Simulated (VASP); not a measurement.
**SnTe: single point with HSE06**

Crystal: SnTe.

```
CELL_PARAMETERS angstrom
0.00000 3.18933 3.18933
3.18933 0.00000 3.18933
3.18933 3.18933 0.00000
ATOMIC_POSITIONS crystal
Sn 0.00000 0.00000 0.00000
Te 0.50000 0.50000 0.50000
```

```
Program                            : VASP 6.6.1
Task                               : single point
Functional                         : HSE06
Potentials or basis                : VASP PAW PBE potentials, release 64 (Sn_d, Te)
Cutoff                             : 520 eV
k mesh                             : 6 × 6 × 6
Occupations                        : fermi-dirac, width 0.02 eV
Spin                               : no spin polarisation
Dipole correction                  : no
Grid for exact exchange (PRECFOCK) : Normal
Further INCAR settings             : ALGO = Normal; EDIFF = 1e-06; NBANDS = 17
Share of exact exchange            : 0.25
Screening parameter                : 0.2079 1/Å
```

| Quantity | Value |
| --- | --- |
| Pressure | -0.5 GPa |
| Band gap on the k mesh | 0.20 eV |

Levels at points of the mesh, in eV from the valence-band top:
```csv
k point,band 6,band 7,band 8,band 9,band 10,band 11,band 12,band 13,band 14,band 15
"(0.00, 0.00, 0.00)",-13.97,-5.24,-2.44,-2.44,-2.44,3.80,3.80,3.80,5.22,5.22
"(0.50, 0.00, 0.00)",-12.62,-9.15,-2.10,-2.10,0.00,0.20,0.60,0.60,8.31,9.28
"(0.50, 0.50, 0.00)",-12.31,-7.13,-6.09,-4.13,-4.13,2.56,5.41,5.41,6.89,9.54
```

It took 2.7 h on 1 thread of Oxide Virtual Turin-like Processor (shared host), peak memory 0.32 GiB.

Caveat: the PAW data sets were made with another functional, which shifts forces and pressure a little; spin-orbit coupling is left out, which moves the levels of the heavy elements. A k mesh can miss the band edges.
